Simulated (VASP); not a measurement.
# TeAs2 in VASP: notebook

The runs below take TeAs2 through single point, with PBE.

All numbers are computed with VASP 6.6.1; they aren't measurements. Logs are shortened: lines on timing, memory, paths and dates and some standing lists are left out, and cuts for length are marked.

## (1) The cell of the first run

Symmetry: I4_1/amd, No. 141, tetragonal system. Conventional cell: a = 7.113 Å, b = 7.113 Å, c = 5.881 Å, α = 90.00°, β = 90.00°, γ = 90.00°. Within 3.7 Å of Te (site symmetry -4m2) lie 4 As at 2.83 Å. Within 3.7 Å of As (site symmetry 2/m) lie 2 Te at 2.83 Å and 6 As at 2.91 to 3.56 Å.

## (2) Single point, PBE

INCAR reads:

```
PREC = Accurate
ENCUT = 520
EDIFF = 1E-7
ISMEAR = 0
SIGMA = 0.1
LREAL = False
LASPH = True
NELM = 100
ALGO = Normal
ISIF = 2
LWAVE = False
LCHARG = False
GGA = PE
NBANDS = 25
```

KPOINTS reads:

```
Automatic mesh
0
Gamma
  1 1 1
```

POSCAR reads:

```
TeAs2
1.0
   -3.5564540000      3.5564540000      2.9405160000
    3.5564540000     -3.5564540000      2.9405160000
    3.5564540000      3.5564540000     -2.9405160000
Te As
2 4
Direct
    0.7500000000      0.2500000000      0.5000000000
    0.0000000000      0.0000000000      0.0000000000
    0.3750000000      0.6250000000      0.2500000000
    0.3750000000      0.1250000000      0.7500000000
    0.3750000000      0.6250000000      0.7500000000
    0.8750000000      0.6250000000      0.2500000000
```

Potentials or basis: VASP PAW PBE potentials, release 64 (Te, As).

Command:

```console
cat potpaw_PBE.64/Te/POTCAR potpaw_PBE.64/As/POTCAR > POTCAR
mpirun -np 1 vasp_gam > vasp.out
```

OUTCAR:

```text
PREC = Accurate
   ENCUT = 520
   EDIFF = 1E-7
   ISMEAR = 0
   LREAL = False
   LASPH = True
   NELM = 100
   ISIF = 2
   GGA = PE

 ion  position               nearest neighbor table
   1  0.750  0.250  0.500-   4 2.83   6 2.83   5 2.83   3 2.83
   2  0.000  0.000  0.000-   4 2.83   6 2.83   3 2.83   5 2.83
   3  0.375  0.625  0.250-   1 2.83   2 2.83   6 2.91   5 2.91   5 2.91   6 2.91
   4  0.375  0.125  0.750-   1 2.83   2 2.83   5 2.91   6 2.91   5 2.91   6 2.91
   5  0.375  0.625  0.750-   2 2.83   1 2.83   4 2.91   3 2.91   4 2.91   3 2.91
   6  0.875  0.625  0.250-   1 2.83   2 2.83   3 2.91   4 2.91   3 2.91   4 2.91

  LATTYP: Found a body centered tetragonal cell.
 ALAT       =     7.1129080000
 C/A-ratio  =     0.8268112001

  Lattice vectors:

 A1 = (  -3.5564540000,   3.5564540000,   2.9405160000)
 A2 = (   3.5564540000,  -3.5564540000,   2.9405160000)
 A3 = (   3.5564540000,   3.5564540000,  -2.9405160000)

Analysis of symmetry for initial positions (statically):
=====================================================================
 Subroutine PRICEL returns:
 Original cell was already a primitive cell.

 Routine SETGRP: Setting up the symmetry group for a
 body centered tetragonal supercell.

 Subroutine GETGRP returns: Found 16 space group operations
 (whereof  8 operations were pure point group operations)
 out of a pool of 16 trial point group operations.

The static configuration has the point symmetry D_2d.
 The point group associated with its full space group is D_4h.

Analysis of symmetry for dynamics (positions and initial velocities):
=====================================================================
 Subroutine PRICEL returns:
 Original cell was already a primitive cell.

 Routine SETGRP: Setting up the symmetry group for a
 body centered tetragonal supercell.

 Subroutine GETGRP returns: Found 16 space group operations
 (whereof  8 operations were pure point group operations)
 out of a pool of 16 trial point group operations.

The dynamic configuration has the point symmetry D_2d.
 The point group associated with its full space group is D_4h.

 Subroutine INISYM returns: Found 16 space group operations
 (whereof  8 operations are pure point group operations),
 and found     1 'primitive' translations

----------------------------------------------------------------------------------------

                                     Primitive cell

  volume of cell :     148.7709

  direct lattice vectors                    reciprocal lattice vectors
    -3.556454000  3.556454000  2.940516000     0.000000000  0.140589475  0.170038184
     3.556454000 -3.556454000  2.940516000     0.140589475  0.000000000  0.170038184
     3.556454000  3.556454000 -2.940516000     0.140589475  0.140589475  0.000000000

  length of vectors
     5.826093413  5.826093413  5.826093413     0.220631785  0.220631785  0.198823542

  position of ions in fractional coordinates (direct lattice)
     0.750000000  0.250000000  0.500000000
     0.000000000  0.000000000  0.000000000
     0.375000000  0.625000000  0.250000000
     0.375000000  0.125000000  0.750000000
     0.375000000  0.625000000  0.750000000
     0.875000000  0.625000000  0.250000000

  ion indices of the primitive-cell ions
   primitive index   ion index
                 1           1
                 2           2
                 3           3
                 4           4
                 5           5
                 6           6

----------------------------------------------------------------------------------------

 KPOINTS: Automatic mesh

Automatic generation of k-mesh.
 Grid dimensions read from file:
 generate k-points for:    1    1    1

 Generating k-lattice:

  Cartesian coordinates                     Fractional coordinates (reciprocal lattice)
     0.000000000  0.140589475  0.170038184     1.000000000  0.000000000 -0.000000000
     0.140589475  0.000000000  0.170038184     0.000000000  1.000000000 -0.000000000
     0.140589475  0.140589475  0.000000000     0.000000000  0.000000000  1.000000000

  Length of vectors
     0.220631785  0.220631785  0.198823542

  Shift w.r.t. Gamma in fractional coordinates (k-lattice)
     0.000000000  0.000000000  0.000000000

 Subroutine IBZKPT returns following result:
 ===========================================

 Found      1 irreducible k-points:

 Following reciprocal coordinates:
            Coordinates               Weight
  0.000000  0.000000  0.000000      1.000000
   k-points           NKPTS =      1   k-points in BZ     NKDIM =      1   number of bands    NBANDS=     25
   number of dos      NEDOS =    301   number of ions     NIONS =      6
   total plane-waves  NPLWV = 110592
   dimension x,y,z NGX =    48 NGY =   48 NGZ =   48
   dimension x,y,z NGXF=    96 NGYF=   96 NGZF=   96
   ions per type =               2   4
   NGX,Y,Z   is equivalent  to a cutoff of  13.70, 13.70, 13.70 a.u.
   NGXF,Y,Z  is equivalent  to a cutoff of  27.39, 27.39, 27.39 a.u.
 SYSTEM =  unknown system
   PREC   = accura    normal or accurate (medium, high low for compatibility)
   ISTART =      0    job   : 0-new  1-cont  2-samecut
   ICHARG =      2    charge: 1-file 2-atom 10-const
   ISPIN  =      1    spin polarized calculation?
   LNONCOLLINEAR =      F non collinear calculations
   LSORBIT =      F    spin-orbit coupling
   LASPH  =      T    aspherical Exc in radial PAW
   ENCUT  =  520.0 eV  38.22 Ry    6.18 a.u.  10.83 10.83 10.83*2*pi/ulx,y,z
   NELM   =    100;   NELMIN=  2; NELMDL= -5     # of ELM steps
   EDIFF  = 0.1E-06   stopping-criterion for ELM
   LREAL  =      F    real-space projection
   EDIFFG = 0.1E-05   stopping-criterion for IOM
   NSW    =      0    number of steps for IOM
   IBRION =     -1    ionic relax: 0-MD 1-quasi-New 2-CG
   NFREE  =      0    steps in history (QN), initial steepest desc. (CG)
   ISIF   =      2    stress and relaxation
   ISYM   =      2    0-nonsym 1-usesym 2-fastsym
   POTIM  = 0.5000    time-step for ionic-motion
   TEBEG  =    0.0;   TEEND  =   0.0 temperature during run
   PSTRESS=    0.0 pullay stress
   NELECT =      32.0000    total number of electrons
   NUPDOWN=      -1.0000    fix difference up-down
   EMIN   =  10.00;   EMAX   =-10.00  energy-range for DOS
   EFERMI =   0.00;   METHOD = LEGACY
   ISMEAR =     0;   SIGMA  =   0.10  broadening in eV -4-tet -1-fermi 0-gaus
   EFERMI_NEDOS =   21; number of points for ismear=-14 and -15
   IALGO  =     38    algorithm
   IMIX   =      4    mixing-type and parameters
     AMIX     =   0.40;   BMIX     =  1.00
     AMIX_MAG =   1.60;   BMIX_MAG =  1.00
  volume/ion in A,a.u.               =      24.80       167.33
  Fermi-wavevector in a.u.,A,eV,Ry     =   0.980887  1.853607 13.090692  0.962139
  Thomas-Fermi vector in A             =   2.111851
   LORBIT       =      0    0 simple, 1 ext, 2 COOP (PROOUT), +10 PAW based schemes
   GGA     = PE    functional components
   LHFCALC =     F    Hartree Fock is set to
   AEXX    =    0.0000 exact exchange contribution
   IVDW    =     0    specifies the selected vdW correction
   LEPSILON=     F    determine dielectric tensor
   LRPA    =     F    only Hartree local field effects (RPA)
 non-spin polarized calculation
 Gauss-broadening in eV      SIGMA  =   0.10
  energy-cutoff  :      520.00
  volume of cell :      148.77
 maximum number of plane-waves:      2008
 NGX is ok and might be reduce to    42
   NGX = 21   NGY = 21   NGZ = 21

 number of electron      31.9999998 magnetization

 Free energy of the ion-electron system (eV)
  ---------------------------------------------------
  ext. energy  EPLUGINS =         0.00000000
  ---------------------------------------------------
  free energy    TOTEN  =       -34.24836889 eV

  energy without entropy =      -34.24836889  energy(sigma->0) =      -34.24836889

 E-fermi :   5.5216     XC(G=0):  -9.9190

 val. band max:        5.0330705093   @ k =   0.0000   0.0000   0.0000
 cond. band min:       7.1292801310   @ k =   0.0000   0.0000   0.0000
 fundamental gap:      2.0962096217
 Fermi energy:         5.5216349557

 k-point     1 :       0.0000    0.0000    0.0000
  band No.  band energies     occupation
      1      -8.5043      2.00000
      2      -5.0684      2.00000
      3      -4.9021      2.00000
      4      -4.9021      2.00000
      5      -3.7662      2.00000
      6      -3.5456      2.00000
[... 17 lines left out ...]
     24      10.3636      0.00000
     25      10.9597      0.00000

------------------------ aborting loop because EDIFF is reached ----------------------------------------

  FORCE on cell =-STRESS in cart. coord.  units (eV):
  Direction    XX          YY          ZZ          XY          YZ          ZX
  --------------------------------------------------------------------------------------
  -------------------------------------------------------------------------------------
  Total      -11.4652969    -11.4652969    -19.5707173      0.0000000      0.0000000      0.0000000
  in kB     -123.4746940   -123.4746940   -210.7654384      0.0000000      0.0000000      0.0000000
  external PRESSURE =    -152.5716088 kB  Pullay stress =       0.0000000 kB

 VOLUME and BASIS-vectors are now :
 -----------------------------------------------------------------------------
  energy-cutoff  :      520.00
  volume of cell :      148.77
      direct lattice vectors                 reciprocal lattice vectors
    -3.556454000  3.556454000  2.940516000     0.000000000  0.140589475  0.170038184
     3.556454000 -3.556454000  2.940516000     0.140589475  0.000000000  0.170038184
     3.556454000  3.556454000 -2.940516000     0.140589475  0.140589475  0.000000000

 POSITION                                       TOTAL-FORCE (eV/Angst)
 -----------------------------------------------------------------------------------
      0.00000      3.55645      1.47026        -0.000000      0.000000      0.000000
      0.00000      0.00000      0.00000         0.000000     -0.000000     -0.000000
      1.77823     -0.00000      2.20539        -0.000000      0.000000     -0.000000
      1.77823      3.55645     -0.73513        -0.000000      0.000000     -0.000000
      3.55645      1.77823      0.73513        -0.000000      0.000000     -0.000000
     -0.00000      1.77823      3.67564        -0.000000      0.000000     -0.000000
 -----------------------------------------------------------------------------------
    total drift:                                0.000000     -0.000000      0.000000

  FREE ENERGIE OF THE ION-ELECTRON SYSTEM (eV)
  ---------------------------------------------------
  free  energy   TOTEN  =       -34.2483688888 eV

  energy  without entropy=      -34.2483688888  energy(sigma->0) =      -34.24836889
```

It took 11 s on 1 thread of Intel Xeon 6975P-C (Granite Rapids), shared host; peak memory 0.29 GiB.

Results:

* Free energy: -34.2484 eV
* Pressure: -15.3 GPa
* Band gap on the k mesh: 2.10 eV

Stress tensor (GPa, compression positive):
```
-12.35   0.00   0.00
  0.00 -12.35   0.00
  0.00   0.00 -21.08
```

Caveat: the k points lie up to 1.39 Å⁻¹ apart; spin-orbit coupling is left out, which moves the levels of the heavy elements. PBE gaps usually lie below the measured ones, often by a third to a half.

[end of part 1 of 2]
